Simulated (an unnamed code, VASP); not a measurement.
## AlCo: VASP beside the unnamed code

```
Al Co
1.0
     0.00000   -2.85190    0.00000
     0.00000    0.00000   -2.85190
     8.55571   -1.14076    0.00000
Al Co
3 3
Cartesian
  2.1388 -2.8519 -2.8519
  4.9907 -2.8519 -2.8519
  7.8426 -2.8519 -2.8519
  0.7128 -1.4260 -1.4260
  3.5647 -1.4260 -1.4260
  6.4166 -1.4260 -1.4260
```

Alike in both runs: task single point; functional PBE; k mesh 21 × 21 × 7; occupations gaussian, width 0.15 eV; no spin polarisation.

```csv
,VASP,unnamed code
version,VASP 6.6.1,unnamed code
potentials or method,"VASP PAW PBE potentials, release 64 (Al, Co)","scalar-relativistic, plane waves, PAW"
plane-wave cutoff (eV),520,420
valence electrons in the cell,36,60
```

|  | VASP | unnamed code | unnamed code less VASP |
| --- | --- | --- | --- |
| gap on the k mesh at the Fermi level (eV) | none | none | - |
| pressure (GPa) | 10.2 | 10.3 | +0.06 |
| traceless stress, the component that is largest in VASP (GPa) | -9.85 | -9.83 | +0.024 |
| rms of the force components (eV/Å) | 1.693 | 1.691 | -0.0025 |

Atom by atom the forces differ by 0.004 eV/Å (rms over components). A gap of «none» marks a metal or a gap that the smearing closes. VASP's potentials hold 36 valence electrons a cell and the unnamed code's 60, so a difference there can come from the potentials and not from the codes.

Run times:

|  | VASP | unnamed code |
| --- | --- | --- |
| wall time | not given | 50 s |
| run on | 1 core | 2 threads |
| processor | virtual AMD Turin | Intel Xeon 6975P-C (Granite Rapids) |
| launch command | `mpirun -np 1 vasp_std > vasp.out` | `dft run input.yaml --threads 2 --pin off --max-ram 5120MiB --backend cpu --events-out ev --progress --plain --runs-dir out` |

Each run was timed once on a shared host, so it is rough. A run may also have computed things that aren't shown. The unnamed code was a development build. These times show the scale of the cost.
